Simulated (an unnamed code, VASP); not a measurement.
# One calculation of TiSi3W, two programs

```
CELL_PARAMETERS angstrom
4.96026 0.00000 0.00000
-2.48013 4.29571 0.00000
0.00000 0.00000 4.63137
ATOMIC_POSITIONS crystal
Ti 0.00000 0.00000 0.50000
Si 0.50000 0.00000 0.50000
Si 0.00000 0.50000 0.50000
Si 0.50000 0.50000 0.50000
W 0.00000 0.00000 0.00000
```

Alike in both runs: functional PBE; k mesh 6 × 6 × 4; occupations gaussian, width 0.1 eV; no spin polarisation.

The unnamed code relaxed the structure, and its values are those at the end. VASP's run is a single point on that final structure, the one shown.

|  | VASP | unnamed code |
| --- | --- | --- |
| version | VASP 6.6.1 | unnamed code |
| potentials or method | VASP PAW PBE potentials, release 64 (Ti_sv, Si, W_sv) | scalar-relativistic, plane waves, PAW |
| plane-wave cutoff (eV) | 520 | 420 |
| valence electrons in the cell | 38 | 38 |

```tsv
	VASP	unnamed code	unnamed code less VASP
gap on the k mesh at the Fermi level (eV)	none	none	-
pressure (GPa)	0.2	0.1	-0.11
```

A gap of «none» marks a metal or a gap that the smearing closes.

Spin-orbit coupling is off throughout.

Time and hardware:

|  | unnamed code | VASP |
| --- | --- | --- |
| wall time | 18 s | not given |
| run on | 1 thread | 1 core |
| processor | Arm Neoverse V1 | AMD EPYC 7R13 (Zen 3) |
| launch command | `dft run input.yaml --threads 1 --pin off --max-ram 2560MiB --backend cpu --events-out ev --progress --plain --runs-dir out` | `mpirun -np 1 vasp_std > vasp.out` |

Each time is that of a single run on a host shared with other jobs, which can slow it. The unnamed code's time covers its whole relaxation, of 4 steps. The unnamed code was a development build.
